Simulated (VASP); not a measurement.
# Ag (I4/mmm) in VASP: single point with r2SCAN

Aim: the single point of Ag with r2SCAN.

Everything below comes from runs of VASP 6.6.1. Logs are shortened: lines on timing, memory, paths and dates and some standing lists are left out, and cuts for length are marked.

**1. The cell of the first run**

Symmetry: I4/mmm, No. 139, tetragonal system. Conventional cell: a = 3.269 Å, b = 3.269 Å, c = 3.514 Å, α = 90.00°, β = 90.00°, γ = 90.00°. Ag (site symmetry 4/mmm) has 14 Ag at 2.90 to 3.51 Å within 3.8 Å.

**2. Single point, r2SCAN (strain +0.0750 x Voigt [0, 1, 0, 0, 0, 0])**

POSCAR reads:

```
Ag
1.0
   -1.6342676468      1.7568377203      1.6342676468
    1.6342676468     -1.7568377203      1.6342676468
    1.6342676468      1.7568377203     -1.6342676468
Ag
1
Direct
    0.0000000000      0.0000000000      0.0000000000
```

INCAR.step1 reads:

```
SYSTEM = Ag
PREC = Accurate
ENCUT = 520
ISMEAR = 0
SIGMA = 0.15
LREAL = .False.
LASPH = .True.
NELM = 60
NBANDS = 12
GGA = PE
ALGO = Normal
EDIFF = 1E-4
LWAVE = .True.
LCHARG = .False.
```

INCAR.step2 reads:

```
SYSTEM = Ag
PREC = Accurate
ENCUT = 520
EDIFF = 1E-6
ISMEAR = 0
SIGMA = 0.15
LREAL = .False.
LASPH = .True.
NELM = 60
ALGO = Normal
ISIF = 2
LWAVE = .False.
LCHARG = .False.
METAGGA = R2SCAN
LMIXTAU = .True.
NBANDS = 12
ISTART = 1
```

KPOINTS reads:

```
Automatic mesh
0
Gamma
  26 26 26
  0 0 0
```

Potentials or basis: VASP PAW PBE potentials, release 64 (Ag).

Run with:

```console
$ cat potpaw_PBE.64/Ag/POTCAR > POTCAR
$ cp INCAR.step1 INCAR
$ mpirun -np 1 vasp_std > vasp.out
$ cp INCAR.step2 INCAR
$ mpirun -np 1 vasp_std > vasp.out
```

OUTCAR:

```text
SYSTEM = Ag
   PREC = Accurate
   ENCUT = 520
   EDIFF = 1E-6
   ISMEAR = 0
   LREAL = .False.
   LASPH = .True.
   NELM = 60
   ISIF = 2
   METAGGA = R2SCAN
   ISTART = 1

 ion  position               nearest neighbor table
   1  0.000  0.000  0.000-

  LATTYP: Found a body centered tetragonal cell.
 ALAT       =     3.2685352936
 C/A-ratio  =     1.0750000000

  Lattice vectors:

 A1 = (  -1.6342676468,  -1.7568377203,   1.6342676468)
 A2 = (   1.6342676468,  -1.7568377203,  -1.6342676468)
 A3 = (   1.6342676468,   1.7568377203,   1.6342676468)

Analysis of symmetry for initial positions (statically):
=====================================================================
 Subroutine PRICEL returns:
 Original cell was already a primitive cell.

 Routine SETGRP: Setting up the symmetry group for a
 body centered tetragonal supercell.

 Subroutine GETGRP returns: Found 16 space group operations
 (whereof 16 operations were pure point group operations)
 out of a pool of 16 trial point group operations.

The static configuration has the point symmetry D_4h.

Analysis of symmetry for dynamics (positions and initial velocities):
=====================================================================
 Subroutine PRICEL returns:
 Original cell was already a primitive cell.

 Routine SETGRP: Setting up the symmetry group for a
 body centered tetragonal supercell.

 Subroutine GETGRP returns: Found 16 space group operations
 (whereof 16 operations were pure point group operations)
 out of a pool of 16 trial point group operations.

The dynamic configuration has the point symmetry D_4h.

 Subroutine INISYM returns: Found 16 space group operations
 (whereof 16 operations are pure point group operations),
 and found     1 'primitive' translations

----------------------------------------------------------------------------------------

                                     Primitive cell

  volume of cell :      18.7689

  direct lattice vectors                    reciprocal lattice vectors
    -1.634267647  1.756837720  1.634267647     0.000000000  0.284602268  0.305947438
     1.634267647 -1.756837720  1.634267647     0.305947438  0.000000000  0.305947438
     1.634267647  1.756837720 -1.634267647     0.305947438  0.284602268  0.000000000

  length of vectors
     2.903125946  2.903125946  2.903125946     0.417854384  0.432675017  0.417854384

  position of ions in fractional coordinates (direct lattice)
     0.000000000  0.000000000  0.000000000

  ion indices of the primitive-cell ions
   primitive index   ion index
                 1           1

----------------------------------------------------------------------------------------

[... 83 lines left out ...]
   EFERMI =   0.00;   METHOD = LEGACY
   ISMEAR =     0;   SIGMA  =   0.15  broadening in eV -4-tet -1-fermi 0-gaus
   EFERMI_NEDOS =   21; number of points for ismear=-14 and -15
   IALGO  =     38    algorithm
   IMIX   =      4    mixing-type and parameters
     AMIX     =   0.40;   BMIX     =  1.00
     AMIX_MAG =   1.60;   BMIX_MAG =  1.00
  volume/ion in A,a.u.               =      18.77       126.66
  Fermi-wavevector in a.u.,A,eV,Ry     =   1.370018  2.588959 25.537460  1.876950
  Thomas-Fermi vector in A             =   2.495842
   LORBIT       =      0    0 simple, 1 ext, 2 COOP (PROOUT), +10 PAW based schemes
   METAGGA = R2SCAN    functional components
   LHFCALC =     F    Hartree Fock is set to
   AEXX    =    0.0000 exact exchange contribution
   IVDW    =     0    specifies the selected vdW correction
   LEPSILON=     F    determine dielectric tensor
   LRPA    =     F    only Hartree local field effects (RPA)
 non-spin polarized calculation
 Gauss-broadening in eV      SIGMA  =   0.15
  energy-cutoff  :      520.00
  volume of cell :       18.77
 maximum number of plane-waves:       520
 NGX is ok and might be reduce to    24

 number of electron      11.0000000 magnetization

 Free energy of the ion-electron system (eV)
  ---------------------------------------------------
  ext. energy  EPLUGINS =         0.00000000
  ---------------------------------------------------
  free energy    TOTEN  =       -21.30178397 eV

  energy without entropy =      -21.29855780  energy(sigma->0) =      -21.30017089

 E-fermi :   7.2181     XC(G=0): -12.3105

 val. band max:        7.2166820428   @ k =   0.5000   0.1154  -0.0000
 cond. band min:       7.2194989557   @ k =   0.4231  -0.3846   0.1923
 fundamental gap:      0.0028169130
 Fermi energy:         7.2181278672

 k-point     1 :       0.0000    0.0000    0.0000
  band No.  band energies     occupation
      1      -0.0680      2.00000
      2       2.1881      2.00000
      3       2.1881      2.00000
      4       2.4564      2.00000
      5       3.2420      2.00000
      6       3.5292      2.00000
      7      24.7568      0.00000
      8      25.8364      0.00000
      9      25.8364      0.00000
     10      29.3614      0.00000
     11      31.0413      0.00000
     12      31.2311      0.00000
[... 331 lines left out ...]
 k-point    24 :       0.3462    0.0385    0.0000
  band No.  band energies     occupation
      1       1.1722      2.00000
      2       1.8108      2.00000
      3       3.1308      2.00000
      4       3.5083      2.00000
      5       3.7979      2.00000
      6       5.0081      2.00000
      7      14.0613      0.00000
      8      21.6494      0.00000
      9      22.7717      0.00000
     10      27.0140      0.00000
     11      28.1910      0.00000
     12      30.2402      0.00000

 [... further k-points ...]

------------------------ aborting loop because EDIFF is reached ----------------------------------------

  FORCE on cell =-STRESS in cart. coord.  units (eV):
  Direction    XX          YY          ZZ          XY          YZ          ZX
  --------------------------------------------------------------------------------------
  -------------------------------------------------------------------------------------
  Total       -0.7351301     -0.6424621     -0.7351301     -0.0000000      0.0000000      0.0000000
  in kB      -62.7533292    -54.8428560    -62.7533292     -0.0000000      0.0000000      0.0000000
  external PRESSURE =     -60.1165048 kB  Pullay stress =       0.0000000 kB

 VOLUME and BASIS-vectors are now :
 -----------------------------------------------------------------------------
  energy-cutoff  :      520.00
  volume of cell :       18.77
      direct lattice vectors                 reciprocal lattice vectors
    -1.634267647  1.756837720  1.634267647     0.000000000  0.284602268  0.305947438
     1.634267647 -1.756837720  1.634267647     0.305947438  0.000000000  0.305947438
     1.634267647  1.756837720 -1.634267647     0.305947438  0.284602268  0.000000000

 POSITION                                       TOTAL-FORCE (eV/Angst)
 -----------------------------------------------------------------------------------
      0.00000      0.00000      0.00000         0.000000     -0.000000      0.000000
 -----------------------------------------------------------------------------------
    total drift:                               -0.000000      0.000000      0.000000

  FREE ENERGIE OF THE ION-ELECTRON SYSTEM (eV)
  ---------------------------------------------------
  free  energy   TOTEN  =       -21.3017839721 eV

  energy  without entropy=      -21.2985577982  energy(sigma->0) =      -21.30017089
```

Wall time 10 min (1 thread of Intel Xeon Platinum 8488C (Sapphire Rapids), shared host); peak memory 0.39 GiB.

Results:

```yaml
Free_energy: -21.3018 eV
Pressure: -6.0 GPa
Band_gap_on_the_k_mesh: zero (an odd number of electrons rules out a gap without spin polarisation)
```

Levels at points of the mesh, in eV from the Fermi level:
```csv
k point,band 4,band 5,band 6,band 7,band 8,band 9
"(0.00, 0.00, 0.00)",-4.76,-3.98,-3.69,17.54,18.62,18.62
"(0.50, 0.00, 0.00)",-3.66,-2.97,0.08,3.49,13.89,14.73
"(0.00, 0.50, 0.00)",-3.60,-2.90,0.48,4.17,12.71,13.15
"(0.50, 0.50, 0.50)",-3.11,-3.11,5.60,7.61,7.61,11.01
```

Caveat: the cell differs from its parent crystal (strain +0.0750 x Voigt [0, 1, 0, 0, 0, 0]); the cell stands under tension; the PAW data sets were made with another functional, which shifts forces and pressure a little.
